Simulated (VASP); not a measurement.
A run of VASP 6.6.1:

Contents of POSCAR:

```
CdTe
1.0
    0.0000000000      3.2799551162      3.2799551162
    3.2799551162      0.0000000000      3.2799551162
    3.2799551162      3.2799551162      0.0000000000
Cd Te
1 1
Direct
    0.0000000000      0.0000000000      0.0000000000
    0.2500000000      0.2500000000      0.2500000000
```

File INCAR.step1:

```
SYSTEM = CdTe
  ALGO = Normal
  EDIFF = 1E-4
  ENCUT = 520
  GGA = PE
  GGA_COMPAT = .FALSE.
  ISMEAR = -1
  LASPH = .TRUE.
  LCHARG = .FALSE.
  LREAL = .FALSE.
  LSORBIT = .TRUE.
  LWAVE = .TRUE.
  MAGMOM = 0 0 0 0 0 0
  NBANDS = 30
  NELM = 150
  PREC = Accurate
  SIGMA = 0.02
```

The input INCAR.step2:

```
SYSTEM = CdTe
  ALGO = Normal
  EDIFF = 1E-6
  ENCUT = 520
  GGA_COMPAT = .FALSE.
  ISIF = 2
  ISMEAR = -1
  ISTART = 1
  LASPH = .TRUE.
  LCHARG = .FALSE.
  LMIXTAU = .TRUE.
  LORBIT = 11
  LORBMOM = .TRUE.
  LREAL = .FALSE.
  LSORBIT = .TRUE.
  LWAVE = .FALSE.
  MAGMOM = 0 0 0 0 0 0
  METAGGA = R2SCAN
  NBANDS = 30
  NELM = 150
  PREC = Accurate
  SIGMA = 0.02
```

File KPOINTS:

```
k-points
0
G
  6 6 6
  0 0 0
```

Potentials or basis: VASP PAW PBE potentials, release 64 (Cd, Te).

The run is started by

```bash
$ cat potpaw_PBE.64/Cd/POTCAR potpaw_PBE.64/Te/POTCAR > POTCAR
$ cp INCAR.step1 INCAR
$ mpirun -np 1 vasp_ncl > vasp.out
$ cp INCAR.step2 INCAR
$ mpirun -np 1 vasp_ncl > vasp.out
```

Hardware: 1 thread of Intel(R) Xeon(R) Platinum 8375C CPU @ 2.90GHz (Ice Lake), with other jobs on the host.

**Question.** Estimate the wall time of this run.

**Answer.** Run time: 8.2 min on 1 thread of Intel(R) Xeon(R) Platinum 8375C CPU @ 2.90GHz (Ice Lake), with other jobs on the host, peak memory 0.49 GiB. Counts: k points 22.
